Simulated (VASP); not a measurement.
# Al12Pt in VASP: a series of runs

The runs below take Al12Pt through single point, with PBE.

Program: VASP 6.6.1. These are calculated values, not measurements. Logs are shortened: lines on timing, memory, paths and dates and some standing lists are left out, and cuts for length are marked.

### 1 The cell of the first run

The cell holds a slab with vacuum, 13 atoms: a = 5.714 Å, b = 5.714 Å, c = 20.101 Å, α = 90.00°, β = 90.00°, γ = 120.00°.

### 2 Single point, PBE

INCAR

```
ALGO = Normal
DIPOL = 0.5 0.5 0.330
EDIFF = 1E-6
ENCUT = 520
GGA = PE
IDIPOL = 3
ISIF = 2
ISMEAR = 0
LASPH = T
LCHARG = F
LDIPOL = T
LREAL = F
LWAVE = F
NBANDS = 35
NELM = 100
PREC = Accurate
SIGMA = 0.1
```

KPOINTS

```
k-points
0
Gamma
  6 6 1
```

POSCAR

```
Al12Pt
1.0
    5.7135165837      0.0000000000      0.0000000000
   -2.8567582918      4.9480505064      0.0000000000
    0.0000000000      0.0000000000     20.1013782055
Al Pt
12 1
Direct
    0.3333333333      0.1666666667      0.1989913308
    0.3333333333      0.6666666667      0.1989913308
    0.8333333333      0.1666666667      0.1989913308
    0.8333333333      0.6666666667      0.1989913308
    0.1666666667      0.3333333333      0.3134471548
    0.1666666667      0.8333333333      0.3134471548
    0.6666666667      0.3333333333      0.3134471548
    0.6666666667      0.8333333333      0.3134471548
    0.0000000000      0.0000000000      0.4278999240
    0.0000000000      0.5000000000      0.4278999240
    0.5000000000      0.0000000000      0.4278999240
    0.5000000000      0.5000000000      0.4278999240
    0.0000000000      0.1666666667      0.5254537211
```

Potentials or basis: VASP PAW PBE potentials, release 64 (Al, Pt).

Run with:

```bash
> cat potpaw_PBE.64/Al/POTCAR potpaw_PBE.64/Pt/POTCAR > POTCAR
> mpirun -np 1 vasp_std > vasp.out
```

OUTCAR:

```text
EDIFF = 1E-6
   ENCUT = 520
   GGA = PE
   ISIF = 2
   ISMEAR = 0
   LASPH = T
   LREAL = F
   NELM = 100
   PREC = Accurate

 ion  position               nearest neighbor table
   1  0.333  0.167  0.199-   5 2.83   6 2.83   7 2.83   2 2.86   2 2.86   3 2.86   3 2.86   4 2.86
                             4 2.86
   2  0.333  0.667  0.199-   6 2.83   5 2.83   8 2.83   1 2.86   1 2.86   4 2.86   4 2.86   3 2.86
                             3 2.86
   3  0.833  0.167  0.199-   7 2.83   8 2.83   5 2.83   4 2.86   4 2.86   1 2.86   1 2.86   2 2.86
                             2 2.86
   4  0.833  0.667  0.199-   8 2.83   7 2.83   6 2.83   3 2.86   3 2.86   2 2.86   2 2.86   1 2.86
                             1 2.86
   5  0.167  0.333  0.313-   9 2.83  12 2.83  10 2.83   1 2.83   2 2.83   3 2.83   6 2.86   6 2.86
                             7 2.86   7 2.86   8 2.86   8 2.86
   6  0.167  0.833  0.313-  10 2.83  11 2.83   9 2.83   2 2.83   1 2.83   4 2.83   5 2.86   5 2.86
                             8 2.86   8 2.86   7 2.86   7 2.86
   7  0.667  0.333  0.313-  11 2.83  10 2.83  12 2.83   3 2.83   4 2.83   1 2.83   8 2.86   8 2.86
                             5 2.86   5 2.86   6 2.86   6 2.86
   8  0.667  0.833  0.313-  12 2.83   9 2.83  11 2.83   4 2.83   3 2.83   2 2.83   7 2.86   7 2.86
                             6 2.86   6 2.86   5 2.86   5 2.86
   9  0.000  0.000  0.428-  13 2.18   5 2.83   8 2.83   6 2.83  10 2.86  10 2.86  11 2.86  11 2.86
                            12 2.86  12 2.86
  10  0.000  0.500  0.428-  13 2.73   6 2.83   7 2.83   5 2.83   9 2.86   9 2.86  12 2.86  12 2.86
                            11 2.86  11 2.86
  11  0.500  0.000  0.428-   7 2.83   6 2.83   8 2.83  12 2.86  12 2.86   9 2.86   9 2.86  10 2.86
                            10 2.86  13 3.19
  12  0.500  0.500  0.428-   8 2.83   5 2.83   7 2.83  11 2.86  11 2.86  10 2.86  10 2.86   9 2.86
                             9 2.86  13 3.19
  13  0.000  0.167  0.525-   9 2.18  10 2.73  11 3.19  12 3.19

  LATTYP: Found a hexagonal cell.
 ALAT       =     5.7135165837
 C/A-ratio  =     3.5182147301

  Lattice vectors:

 A1 = (   5.7135165837,   0.0000000000,   0.0000000000)
 A2 = (  -2.8567582918,   4.9480505064,   0.0000000000)
 A3 = (   0.0000000000,   0.0000000000,  20.1013782055)

Analysis of symmetry for initial positions (statically):
=====================================================================
 Subroutine PRICEL returns:
 Original cell was already a primitive cell.

 Routine SETGRP: Setting up the symmetry group for a
 hexagonal supercell.

 Subroutine GETGRP returns: Found  1 space group operations
 (whereof  1 operations were pure point group operations)
 out of a pool of 24 trial point group operations.

The static configuration has the point symmetry C_1 .

Analysis of symmetry for dynamics (positions and initial velocities):
=====================================================================
 Subroutine PRICEL returns:
 Original cell was already a primitive cell.

 Routine SETGRP: Setting up the symmetry group for a
 hexagonal supercell.

 Subroutine GETGRP returns: Found  1 space group operations
 (whereof  1 operations were pure point group operations)
 out of a pool of 24 trial point group operations.

The dynamic configuration has the point symmetry C_1 .

 Subroutine INISYM returns: Found  1 space group operations
 (whereof  1 operations are pure point group operations),
 and found     1 'primitive' translations

----------------------------------------------------------------------------------------

                                     Primitive cell

  volume of cell :     568.2814

  direct lattice vectors                    reciprocal lattice vectors
     5.713516584  0.000000000  0.000000000     0.175023558  0.101049898  0.000000000
    -2.856758292  4.948050506  0.000000000     0.000000000  0.202099796  0.000000000
     0.000000000  0.000000000 20.101378206     0.000000000  0.000000000  0.049747833

  length of vectors
     5.713516584  5.713516584 20.101378206     0.202099796  0.202099796  0.049747833

  position of ions in fractional coordinates (direct lattice)
     0.333333333  0.166666667  0.198991331
     0.333333333  0.666666667  0.198991331
     0.833333333  0.166666667  0.198991331
     0.833333333  0.666666667  0.198991331
     0.166666667  0.333333333  0.313447155
     0.166666667  0.833333333  0.313447155
     0.666666667  0.333333333  0.313447155
     0.666666667  0.833333333  0.313447155
     0.000000000  0.000000000  0.427899924
     0.000000000  0.500000000  0.427899924
     0.500000000  0.000000000  0.427899924
     0.500000000  0.500000000  0.427899924
     0.000000000  0.166666667  0.525453721

  ion indices of the primitive-cell ions
   primitive index   ion index
                 1           1
                 2           2
                 3           3
                 4           4
                 5           5
                 6           6
                 7           7
                 8           8
                 9           9
                10          10
                11          11
                12          12
                13          13

----------------------------------------------------------------------------------------

 KPOINTS: k-points

Automatic generation of k-mesh.
 Grid dimensions read from file:
 generate k-points for:    6    6    1

 Generating k-lattice:

  Cartesian coordinates                     Fractional coordinates (reciprocal lattice)
     0.029170593  0.016841650  0.000000000     0.166666667  0.000000000  0.000000000
     0.000000000  0.033683299  0.000000000     0.000000000  0.166666667  0.000000000
     0.000000000  0.000000000  0.049747833     0.000000000  0.000000000  1.000000000

  Length of vectors
     0.033683299  0.033683299  0.049747833

  Shift w.r.t. Gamma in fractional coordinates (k-lattice)
     0.000000000  0.000000000  0.000000000

 Subroutine IBZKPT returns following result:
 ===========================================

 Found     20 irreducible k-points:

 Following reciprocal coordinates:
            Coordinates               Weight
  0.000000  0.000000  0.000000      1.000000
  0.166667  0.000000  0.000000      2.000000
  0.000000  0.166667  0.000000      2.000000
 -0.166667  0.166667  0.000000      2.000000
  0.333333 -0.000000  0.000000      2.000000
  0.000000  0.333333  0.000000      2.000000
[... 12 lines left out ...]
  0.500000 -0.166667  0.000000      2.000000
  0.333333  0.333333  0.000000      2.000000
   k-points           NKPTS =     20   k-points in BZ     NKDIM =     20   number of bands    NBANDS=     35
   number of dos      NEDOS =    301   number of ions     NIONS =     13
   total plane-waves  NPLWV = 264600
   dimension x,y,z NGX =    42 NGY =   42 NGZ =  150
   dimension x,y,z NGXF=    84 NGYF=   84 NGZF=  300
   ions per type =              12   1
   NGX,Y,Z   is equivalent  to a cutoff of  12.22, 12.22, 12.41 a.u.
   NGXF,Y,Z  is equivalent  to a cutoff of  24.44, 24.44, 24.81 a.u.
 SYSTEM =  unknown system
   PREC   = accura    normal or accurate (medium, high low for compatibility)
   ISTART =      0    job   : 0-new  1-cont  2-samecut
   ICHARG =      2    charge: 1-file 2-atom 10-const
   ISPIN  =      1    spin polarized calculation?
   LNONCOLLINEAR =      F non collinear calculations
   LSORBIT =      F    spin-orbit coupling
   LASPH  =      T    aspherical Exc in radial PAW
   ENCUT  =  520.0 eV  38.22 Ry    6.18 a.u.  10.62 10.62 37.38*2*pi/ulx,y,z
   NELM   =    100;   NELMIN=  2; NELMDL= -5     # of ELM steps
   EDIFF  = 0.1E-05   stopping-criterion for ELM
   LREAL  =      F    real-space projection
   EDIFFG = 0.1E-04   stopping-criterion for IOM
   NSW    =      0    number of steps for IOM
   IBRION =     -1    ionic relax: 0-MD 1-quasi-New 2-CG
   NFREE  =      0    steps in history (QN), initial steepest desc. (CG)
   ISIF   =      2    stress and relaxation
   ISYM   =      2    0-nonsym 1-usesym 2-fastsym
   POTIM  = 0.5000    time-step for ionic-motion
   TEBEG  =    0.0;   TEEND  =   0.0 temperature during run
   PSTRESS=    0.0 pullay stress
   NELECT =      46.0000    total number of electrons
   NUPDOWN=      -1.0000    fix difference up-down
   EMIN   =  10.00;   EMAX   =-10.00  energy-range for DOS
   EFERMI =   0.00;   METHOD = LEGACY
   ISMEAR =     0;   SIGMA  =   0.10  broadening in eV -4-tet -1-fermi 0-gaus
   EFERMI_NEDOS =   21; number of points for ismear=-14 and -15
   IALGO  =     38    algorithm
   IMIX   =      4    mixing-type and parameters
     AMIX     =   0.40;   BMIX     =  1.00
     AMIX_MAG =   1.60;   BMIX_MAG =  1.00
  volume/ion in A,a.u.               =      43.71       295.00
  Fermi-wavevector in a.u.,A,eV,Ry     =   0.708173  1.338254  6.823452  0.501510
  Thomas-Fermi vector in A             =   1.794418
   LORBIT       =      0    0 simple, 1 ext, 2 COOP (PROOUT), +10 PAW based schemes
   GGA     = PE    functional components
   LHFCALC =     F    Hartree Fock is set to
   AEXX    =    0.0000 exact exchange contribution
   IVDW    =     0    specifies the selected vdW correction
   LEPSILON=     F    determine dielectric tensor
   LRPA    =     F    only Hartree local field effects (RPA)
 non-spin polarized calculation
 Gauss-broadening in eV      SIGMA  =   0.10
  energy-cutoff  :      520.00
  volume of cell :      568.28
 maximum number of plane-waves:     15351
   NGX = 21   NGY = 21   NGZ = 75

 dipolmoment           0.000000      0.000000     -0.003137 electrons x Angstroem

 number of electron      46.0000001 magnetization

 dipolmoment           0.000000      0.000000      0.054222 electrons x Angstroem

 Free energy of the ion-electron system (eV)
  ---------------------------------------------------
  ext. energy  EPLUGINS =         0.00000000
  ---------------------------------------------------
  free energy    TOTEN  =       -47.52926362 eV

  energy without entropy =      -47.51350421  energy(sigma->0) =      -47.52138391

 E-fermi :   0.4350     XC(G=0):  -4.9054

 val. band max:        0.4039520926   @ k =   0.0000   0.3333   0.0000
 cond. band min:       0.4935582057   @ k =   0.0000   0.0000   0.0000
 fundamental gap:      0.0896061130
 Fermi energy:         0.4349830368

 k-point     1 :       0.0000    0.0000    0.0000
  band No.  band energies     occupation
      1     -10.1541      2.00000
      2      -8.5019      2.00000
      3      -5.9532      2.00000
      4      -4.4274      2.00000
      5      -4.3459      2.00000
      6      -4.3295      2.00000
[... 27 lines left out ...]
     34       3.2694      0.00000
     35       3.3221      0.00000

 k-point     2 :       0.1667    0.0000    0.0000
  band No.  band energies     occupation
      1      -9.9872      2.00000
      2      -8.3380      2.00000
      3      -6.0600      2.00000
      4      -5.7885      2.00000
      5      -5.0875      2.00000
      6      -5.0793      2.00000
[... 27 lines left out ...]
     34       4.1049      0.00000
     35       4.2017      0.00000
[... 644 lines left out ...]
     34       3.4816      0.00000
     35       3.8805      0.00000

 k-point    20 :       0.3333    0.3333    0.0000
  band No.  band energies     occupation
      1      -8.2199      2.00000
      2      -8.1396      2.00000
      3      -8.1357      2.00000
      4      -6.7056      2.00000
      5      -6.4702      2.00000
      6      -6.4635      2.00000
[... 27 lines left out ...]
     34       3.7197      0.00000
     35       3.7572      0.00000

------------------------ aborting loop because EDIFF is reached ----------------------------------------

 vacuum level on the upper side and lower side of the slab       (xc-potential included)         0.014        -0.289

  FORCE on cell =-STRESS in cart. coord.  units (eV):
  Direction    XX          YY          ZZ          XY          YZ          ZX
  --------------------------------------------------------------------------------------
  -------------------------------------------------------------------------------------
  Total       -3.6194240     -2.6661772      0.3477983     -0.5754787      3.1533861     -1.9478728
  in kB      -10.2043794     -7.5168544      0.9805608     -1.6224688      8.8904611     -5.4917115
  external PRESSURE =      -5.5802243 kB  Pullay stress =       0.0000000 kB

 VOLUME and BASIS-vectors are now :
 -----------------------------------------------------------------------------
  energy-cutoff  :      520.00
  volume of cell :      568.28
      direct lattice vectors                 reciprocal lattice vectors
     5.713516584  0.000000000  0.000000000     0.175023558  0.101049898  0.000000000
    -2.856758292  4.948050506  0.000000000     0.000000000  0.202099796  0.000000000
     0.000000000  0.000000000 20.101378206     0.000000000  0.000000000  0.049747833

 POSITION                                       TOTAL-FORCE (eV/Angst)
 -----------------------------------------------------------------------------------
      1.42838      0.82468      4.00000         0.104649      0.011409     -0.046551
     -0.00000      3.29870      4.00000         0.012025      0.034435     -0.076660
      4.28514      0.82468      4.00000        -0.129013      0.000006      0.027335
      2.85676      3.29870      4.00000         0.007348     -0.050086     -0.106100
      0.00000      1.64935      6.30072         0.053528      0.062975      0.196684
     -1.42838      4.12338      6.30072         0.049340      0.004096     -0.047242
      2.85676      1.64935      6.30072        -0.036937      0.005066      0.033027
      1.42838      4.12338      6.30072        -0.040941     -0.044180      0.074427
      0.00000      0.00000      8.60138         0.719824     -1.219515     -1.602662
     -1.42838      2.47403      8.60138         0.185050     -0.236646      0.891106
      2.85676      0.00000      8.60138         0.156745     -0.051324      0.317109
      1.42838      2.47403      8.60138        -0.105599     -0.147275      0.323469
     -0.47613      0.82468     10.56234        -0.976019      1.631039      0.016058
 -----------------------------------------------------------------------------------
    total drift:                               -0.000101     -0.000053      0.000162

  FREE ENERGIE OF THE ION-ELECTRON SYSTEM (eV)
  ---------------------------------------------------
  free  energy   TOTEN  =       -47.5292636151 eV

  energy  without entropy=      -47.5135042124  energy(sigma->0) =      -47.52138391

 vacuum level on the upper side and lower side of the slab         4.691         4.371
```

It took 12 min on 1 thread of Intel Xeon Platinum 8259CL at 2.50GHz (Skylake/Cascade Lake), shared host; peak memory 0.76 GiB.

What came out:

* Free energy: -47.5293 eV
* Largest force: 2.139 eV/Å
* Band gap on the k mesh: zero (bands 23 and 24 overlap by 0.81 eV)

Forces on the atoms (eV/Å):
```
Al   0.105  0.011 -0.047
Al   0.012  0.034 -0.077
Al  -0.129  0.000  0.027
Al   0.007 -0.050 -0.106
Al   0.054  0.063  0.197
Al   0.049  0.004 -0.047
Al  -0.037  0.005  0.033
Al  -0.041 -0.044  0.074
Al   0.720 -1.220 -1.603
Al   0.185 -0.237  0.891
Al   0.157 -0.051  0.317
Al  -0.106 -0.147  0.323
Pt  -0.976  1.631  0.016
```

Levels at points of the mesh, in eV from the Fermi level:
```
           k point  band 21  band 22  band 23  band 24  band 25  band 26
(0.00, 0.00, 0.00)    -1.71    -0.84    -0.25    -0.06     0.06     0.09
(0.50, 0.00, 0.00)    -0.44    -0.16    -0.11     0.39     1.04     1.10
(0.00, 0.50, 0.00)    -0.43    -0.15    -0.11     0.37     1.06     1.09
(0.50, 0.50, 0.00)    -0.44    -0.19    -0.15     0.39     0.99     1.16
```

Caveat: spin-orbit coupling is left out, which moves the levels of the heavy elements.

### 3 Single point, PBE

INCAR

```
PREC = Accurate
ENCUT = 520
EDIFF = 1E-7
ISMEAR = 0
SIGMA = 0.1
LREAL = False
LASPH = True
NELM = 80
ALGO = Normal
ISIF = 2
LWAVE = False
LCHARG = False
LDIPOL = True
IDIPOL = 3
DIPOL = 0.5 0.5 0.330
GGA = PE
NBANDS = 35
```

KPOINTS

```
Automatic mesh
0
Gamma
  6 6 1
```

POSCAR: that of step 2 with these lines changed.

```diff
@@ -20,2 +20,2 @@
     0.5000000000      0.5000000000      0.4278999240
-    0.0000000000      0.1666666667      0.5254537211
+    0.0000000000      0.0833333333      0.5344001872
```

Potentials or basis: VASP PAW PBE potentials, release 64 (Al, Pt).

Run with:

```bash
> cat potpaw_PBE.64/Al/POTCAR potpaw_PBE.64/Pt/POTCAR > POTCAR
> mpirun -np 1 vasp_std > vasp.out
```

Wall time 12 min (1 thread of Intel Xeon Platinum 8259CL at 2.50GHz (Skylake/Cascade Lake), shared host); peak memory 0.76 GiB.

The run converged. Its results:

| Item | Value |
| --- | --- |
| Free energy | -46.7945 eV |
| Largest force | 1.425 eV/Å |
| Band gap on the k mesh | zero (bands 23 and 24 overlap by 0.80 eV) |

Forces on the atoms (eV/Å):
```
Al   0.143  0.041 -0.039
Al   0.002  0.014 -0.096
Al  -0.157  0.054 -0.001
Al   0.011 -0.113 -0.080
Al   0.026  0.090  0.182
Al   0.070 -0.031  0.001
Al  -0.026  0.015 -0.007
Al  -0.067 -0.058  0.086
Al   0.330 -0.566 -1.265
Al   0.163 -0.176  0.558
Al   0.105 -0.094  0.331
Al  -0.065 -0.089  0.336
Pt  -0.535  0.912 -0.005
```

Levels at points of the mesh, in eV from the Fermi level:
| k point | band 20 | band 21 | band 22 | band 23 | band 24 | band 25 | band 26 | band 27 |
| --- | --- | --- | --- | --- | --- | --- | --- | --- |
| (0.00, 0.00, 0.00) | -1.36 | -1.31 | -0.76 | -0.19 | -0.06 | 0.02 | 0.14 | 0.23 |
| (0.50, 0.00, 0.00) | -0.45 | -0.41 | -0.16 | -0.10 | 0.32 | 1.03 | 1.12 | 1.42 |
| (0.00, 0.50, 0.00) | -0.45 | -0.41 | -0.13 | -0.09 | 0.30 | 1.05 | 1.10 | 1.40 |
| (0.50, 0.50, 0.00) | -0.44 | -0.41 | -0.17 | -0.14 | 0.34 | 1.00 | 1.15 | 1.45 |

Caveat: spin-orbit coupling is left out, which moves the levels of the heavy elements.

(Continued in part 2 of 2.)

The gap in the log of VASP goes by the Fermi energy; the results here count the filled bands.